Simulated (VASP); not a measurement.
# OsSe in VASP: a series of runs

OsSe is run at these levels: PBE; tasks: single point.

Program: VASP 6.6.1. These are calculated values, not measurements. Logs are shortened: lines on timing, memory, paths and dates and some standing lists are left out, and cuts for length are marked.

**1. The cell of the first run**

The structure is tetragonal, space group I-4m2 (No. 119). Conventional cell: a = 3.896 Å, b = 3.896 Å, c = 5.399 Å, α = 90.00°, β = 90.00°, γ = 90.00°. Os (site symmetry -4m2) has 4 Se at 2.37 Å within 3.1 Å. Se (site symmetry -4m2) has 4 Os at 2.37 Å within 3.1 Å.

**2. Single point, PBE, collinear spin**

INCAR

```
SYSTEM = OsSe
PREC = Accurate ; ENCUT = 520
EDIFF = 1E-6 ; ISMEAR = 0
SIGMA = 0.05 ; LREAL = .False.
LASPH = .True. ; NELM = 150
ALGO = Normal ; ISIF = 2
LWAVE = .False. ; LCHARG = .False.
ISPIN = 2 ; MAGMOM = 0.05 0
LORBIT = 11 ; LMAXMIX = 4
GGA = PE ; NBANDS = 18
```

KPOINTS

```
Automatic mesh
0
Gamma
  10 10 10
  0 0 0
```

POSCAR

```
OsSe
1.0
    0.0000000000      2.7546421506      2.6995493076
    2.7546421506      0.0000000000      2.6995493076
    2.7546421506      2.7546421506      0.0000000000
Os Se
1 1
Direct
    0.0000000000      0.0000000000      0.0000000000
    0.2500000000      0.2500000000      0.2500000000
```

Potentials or basis: VASP PAW PBE potentials, release 64 (Os, Se).

Launch:

```bash
cat potpaw_PBE.64/Os/POTCAR potpaw_PBE.64/Se/POTCAR > POTCAR
mpirun -np 1 vasp_std > vasp.out
```

OUTCAR:

```text
SYSTEM = OsSe
   PREC = Accurate
   ENCUT = 520
   EDIFF = 1E-6
   ISMEAR = 0
   LREAL = .False.
   LASPH = .True.
   NELM = 150
   ISIF = 2
   ISPIN = 2
   LORBIT = 11
   GGA = PE

 ion  position               nearest neighbor table
   1  0.000  0.000  0.000-   2 2.37   2 2.37   2 2.37   2 2.37
   2  0.250  0.250  0.250-   1 2.37   1 2.37   1 2.37   1 2.37

  LATTYP: Found a body centered tetragonal cell.
 ALAT       =     3.8956522889
 C/A-ratio  =     1.3859292911

  Lattice vectors:

 A1 = (   0.0000000000,  -2.7546421506,  -2.6995493076)
 A2 = (   0.0000000000,   2.7546421506,  -2.6995493076)
 A3 = (   2.7546421506,   0.0000000000,   2.6995493076)

Analysis of symmetry for initial positions (statically):
=====================================================================
 Subroutine PRICEL returns:
 Original cell was already a primitive cell.

 Routine SETGRP: Setting up the symmetry group for a
 body centered tetragonal supercell.

 Subroutine GETGRP returns: Found  8 space group operations
 (whereof  8 operations were pure point group operations)
 out of a pool of 16 trial point group operations.

The static configuration has the point symmetry D_2d.

Analysis of symmetry for dynamics (positions and initial velocities):
=====================================================================
 Subroutine PRICEL returns:
 Original cell was already a primitive cell.

 Routine SETGRP: Setting up the symmetry group for a
 body centered tetragonal supercell.

 Subroutine GETGRP returns: Found  8 space group operations
 (whereof  8 operations were pure point group operations)
 out of a pool of 16 trial point group operations.

The dynamic configuration has the point symmetry D_2d.

Analysis of structural, dynamic, and magnetic symmetry:
=====================================================================
 Subroutine PRICEL returns:
 Original cell was already a primitive cell.

 Routine SETGRP: Setting up the symmetry group for a
 body centered tetragonal supercell.

 Subroutine GETGRP returns: Found  8 space group operations
 (whereof  8 operations were pure point group operations)
 out of a pool of 16 trial point group operations.

The overall configuration has the point symmetry D_2d.

 Subroutine INISYM returns: Found  8 space group operations
 (whereof  8 operations are pure point group operations),
 and found     1 'primitive' translations

----------------------------------------------------------------------------------------

                                     Primitive cell

  volume of cell :      40.9686

  direct lattice vectors                    reciprocal lattice vectors
     0.000000000  2.754642151  2.699549308    -0.181511780  0.181511780  0.185216102
     2.754642151  0.000000000  2.699549308     0.181511780 -0.181511780  0.185216102
     2.754642151  2.754642151  0.000000000     0.181511780  0.181511780 -0.185216102

  length of vectors
     3.856892511  3.856892511  3.895652289     0.316540767  0.316540767  0.316540767

  position of ions in fractional coordinates (direct lattice)
     0.000000000  0.000000000  0.000000000
     0.250000000  0.250000000  0.250000000

  ion indices of the primitive-cell ions
   primitive index   ion index
                 1           1
                 2           2

----------------------------------------------------------------------------------------

 KPOINTS: Automatic mesh

Automatic generation of k-mesh.
 Grid dimensions read from file:
 generate k-points for:   10   10   10

 Generating k-lattice:

  Cartesian coordinates                     Fractional coordinates (reciprocal lattice)
    -0.018151178  0.018151178  0.018521610     0.100000000  0.000000000  0.000000000
     0.018151178 -0.018151178  0.018521610     0.000000000  0.100000000  0.000000000
     0.018151178  0.018151178 -0.018521610     0.000000000  0.000000000  0.100000000

  Length of vectors
     0.031654077  0.031654077  0.031654077

  Shift w.r.t. Gamma in fractional coordinates (k-lattice)
     0.000000000  0.000000000  0.000000000

 Subroutine IBZKPT returns following result:
 ===========================================

 Found    102 irreducible k-points:

 Following reciprocal coordinates:
            Coordinates               Weight
  0.000000  0.000000  0.000000      1.000000
  0.100000  0.000000  0.000000      8.000000
  0.200000  0.000000  0.000000      8.000000
  0.300000  0.000000  0.000000      8.000000
  0.400000  0.000000  0.000000      8.000000
  0.500000  0.000000  0.000000      4.000000
[... 16 lines left out ...]
  0.300000  0.300000  0.000000      2.000000
  0.400000  0.300000  0.000000      8.000000
 [... further k-points ...]
   k-points           NKPTS =    102   k-points in BZ     NKDIM =    102   number of bands    NBANDS=     18
   number of dos      NEDOS =    301   number of ions     NIONS =      2
   total plane-waves  NPLWV =  27000
   dimension x,y,z NGX =    30 NGY =   30 NGZ =   30
   dimension x,y,z NGXF=    60 NGYF=   60 NGZF=   60
   ions per type =               1   1
   NGX,Y,Z   is equivalent  to a cutoff of  12.93, 12.93, 12.80 a.u.
   NGXF,Y,Z  is equivalent  to a cutoff of  25.86, 25.86, 25.60 a.u.
 SYSTEM =  OsSe
   PREC   = accura    normal or accurate (medium, high low for compatibility)
   ISTART =      0    job   : 0-new  1-cont  2-samecut
   ICHARG =      2    charge: 1-file 2-atom 10-const
   ISPIN  =      2    spin polarized calculation?
   LNONCOLLINEAR =      F non collinear calculations
   LSORBIT =      F    spin-orbit coupling
   LASPH  =      T    aspherical Exc in radial PAW
   ENCUT  =  520.0 eV  38.22 Ry    6.18 a.u.   7.17  7.17  7.24*2*pi/ulx,y,z
   NELM   =    150;   NELMIN=  2; NELMDL= -5     # of ELM steps
   EDIFF  = 0.1E-05   stopping-criterion for ELM
   LREAL  =      F    real-space projection
   EDIFFG = 0.1E-04   stopping-criterion for IOM
   NSW    =      0    number of steps for IOM
   IBRION =     -1    ionic relax: 0-MD 1-quasi-New 2-CG
   NFREE  =      0    steps in history (QN), initial steepest desc. (CG)
   ISIF   =      2    stress and relaxation
   ISYM   =      2    0-nonsym 1-usesym 2-fastsym
   POTIM  = 0.5000    time-step for ionic-motion
   TEBEG  =    0.0;   TEEND  =   0.0 temperature during run
   PSTRESS=    0.0 pullay stress
   NELECT =      14.0000    total number of electrons
   NUPDOWN=      -1.0000    fix difference up-down
   EMIN   =  10.00;   EMAX   =-10.00  energy-range for DOS
   EFERMI =   0.00;   METHOD = LEGACY
   ISMEAR =     0;   SIGMA  =   0.05  broadening in eV -4-tet -1-fermi 0-gaus
   EFERMI_NEDOS =   21; number of points for ismear=-14 and -15
   IALGO  =     38    algorithm
   IMIX   =      4    mixing-type and parameters
     AMIX     =   0.40;   BMIX     =  1.00
     AMIX_MAG =   1.60;   BMIX_MAG =  1.00
  volume/ion in A,a.u.               =      20.48       138.24
  Fermi-wavevector in a.u.,A,eV,Ry     =   1.144547  2.162880 17.823466  1.309988
  Thomas-Fermi vector in A             =   2.281239
   LORBIT       =     11    0 simple, 1 ext, 2 COOP (PROOUT), +10 PAW based schemes
   GGA     = PE    functional components
   LHFCALC =     F    Hartree Fock is set to
   AEXX    =    0.0000 exact exchange contribution
   IVDW    =     0    specifies the selected vdW correction
   LEPSILON=     F    determine dielectric tensor
   LRPA    =     F    only Hartree local field effects (RPA)
 spin polarized calculation
 Gauss-broadening in eV      SIGMA  =   0.05
  energy-cutoff  :      520.00
  volume of cell :       40.97
 maximum number of plane-waves:      1116
 NGX is ok and might be reduce to    30
   NGX = 15   NGY = 15   NGZ = 15

 number of electron      14.0000000 magnetization       0.0010326

 Free energy of the ion-electron system (eV)
  ---------------------------------------------------
  ext. energy  EPLUGINS =         0.00000000
  ---------------------------------------------------
  free energy    TOTEN  =       -13.39123843 eV

  energy without entropy =      -13.38810844  energy(sigma->0) =      -13.38967343

 E-fermi :   5.6116     XC(G=0): -10.7786

 val. band max:        5.6076883472   @ k =   0.5000   0.4000   0.0000
 cond. band min:       5.6152320229   @ k =   0.5000   0.4000   0.1000
 fundamental gap:      0.0075436757
 Fermi energy:         5.6115769768

 spin component 1

 k-point     1 :       0.0000    0.0000    0.0000
  band No.  band energies     occupation
      1     -10.2392      1.00000
      2      -0.3760      1.00000
      3      -0.3760      1.00000
      4      -0.3565      1.00000
      5       3.6326      1.00000
      6       3.7687      1.00000
[... 10 lines left out ...]
     17      19.4811      0.00000
     18      20.1685      0.00000
[... 463 lines left out ...]
 k-point    24 :       0.4000    0.3000    0.0000
  band No.  band energies     occupation
      1      -9.2844      1.00000
      2      -1.5390      1.00000
      3       0.3944      1.00000
      4       0.4623      1.00000
      5       2.9368      1.00000
      6       4.2453      1.00000
[... 10 lines left out ...]
     17      22.7580      0.00000
     18      23.0107      0.00000

 [... further k-points ...]

 spin component 2

 k-point     1 :       0.0000    0.0000    0.0000
  band No.  band energies     occupation
      1     -10.2392      1.00000
      2      -0.3756      1.00000
      3      -0.3756      1.00000
      4      -0.3561      1.00000
      5       3.6331      1.00000
      6       3.7693      1.00000
[... 10 lines left out ...]
     17      19.4814      0.00000
     18      20.1969      0.00000
[... 463 lines left out ...]
 k-point    24 :       0.4000    0.3000    0.0000
  band No.  band energies     occupation
      1      -9.2843      1.00000
      2      -1.5388      1.00000
      3       0.3947      1.00000
      4       0.4626      1.00000
      5       2.9374      1.00000
      6       4.2458      1.00000
[... 10 lines left out ...]
     17      22.7582      0.00000
     18      23.0109      0.00000

 [... further k-points ...]
[... 5 lines left out ...]
  --------------------------------------------------------------------------------------
  -------------------------------------------------------------------------------------
  Total        0.9378438      0.9378438      0.9930705      0.0000000      0.0000000      0.0000000
  in kB       36.6766335     36.6766335     38.8364058      0.0000000      0.0000000      0.0000000
  external PRESSURE =      37.3965576 kB  Pullay stress =       0.0000000 kB

 VOLUME and BASIS-vectors are now :
 -----------------------------------------------------------------------------
  energy-cutoff  :      520.00
  volume of cell :       40.97
      direct lattice vectors                 reciprocal lattice vectors
     0.000000000  2.754642151  2.699549308    -0.181511780  0.181511780  0.185216102
     2.754642151  0.000000000  2.699549308     0.181511780 -0.181511780  0.185216102
     2.754642151  2.754642151  0.000000000     0.181511780  0.181511780 -0.185216102

 POSITION                                       TOTAL-FORCE (eV/Angst)
 -----------------------------------------------------------------------------------
      0.00000      0.00000      0.00000        -0.000000     -0.000000      0.000000
      1.37732      1.37732      1.34977         0.000000      0.000000      0.000000
 -----------------------------------------------------------------------------------
    total drift:                                0.000000      0.000000     -0.000000

  FREE ENERGIE OF THE ION-ELECTRON SYSTEM (eV)
  ---------------------------------------------------
  free  energy   TOTEN  =       -13.3912384252 eV

  energy  without entropy=      -13.3881084392  energy(sigma->0) =      -13.38967343

 total charge

# of ion       s       p       d       tot
------------------------------------------
    1        0.599   0.478   6.263   7.340
    2        1.420   2.334   0.202   3.955
--------------------------------------------------
tot          2.019   2.812   6.464  11.295

 magnetization (x)

# of ion       s       p       d       tot
------------------------------------------
    1        0.000   0.000   0.001   0.001
    2        0.000  -0.000   0.000  -0.000
--------------------------------------------------
tot          0.000   0.000   0.001   0.001
```

Wall time 97 s (1 thread of AMD EPYC 7R13 (Zen 3), shared host); peak memory 0.24 GiB.

Results:

| Item | Value |
| --- | --- |
| Free energy | -13.3912 eV |
| Pressure | 3.7 GPa |
| Band gap on the k mesh | zero (filled and empty bands overlap) |
| Net moment | 0.00 μB per cell |
| Valence electrons inside the program's atomic spheres | Os 7.34; Se 3.96 |

Stress tensor (GPa, compression positive):
```
3.67 0.00 0.00
0.00 3.67 0.00
0.00 0.00 3.88
```

Levels at points of the mesh, in eV from the Fermi level:
Spin up:
```
           k point  band 4  band 5  band 6  band 7  band 8  band 9  band 10  band 11
(0.00, 0.00, 0.00)   -5.97   -1.98   -1.84    0.91    3.96    3.96     4.06     7.10
(0.50, 0.00, 0.00)   -5.51   -1.60   -1.58   -1.44    1.58    1.63     3.29     8.72
(0.50, 0.50, 0.00)   -4.74   -2.53   -1.52   -1.16   -0.39   -0.39     5.77     6.56
(0.50, 0.00, 0.50)   -4.62   -2.61   -1.62   -1.12   -0.45   -0.38     5.89     6.71
```
Spin down:
```tsv
k point	band 4	band 5	band 6	band 7	band 8	band 9	band 10	band 11
(0.00, 0.00, 0.00)	-5.97	-1.98	-1.84	0.91	3.96	3.96	4.06	7.10
(0.50, 0.00, 0.00)	-5.51	-1.60	-1.58	-1.44	1.58	1.63	3.29	8.72
(0.50, 0.50, 0.00)	-4.74	-2.53	-1.52	-1.16	-0.39	-0.39	5.77	6.56
(0.50, 0.00, 0.50)	-4.62	-2.61	-1.62	-1.12	-0.45	-0.38	5.89	6.71
```

Caveat: the cell stands under pressure; spin-orbit coupling is left out, which moves the levels of the heavy elements.

(Continued in part 2 of 2.)
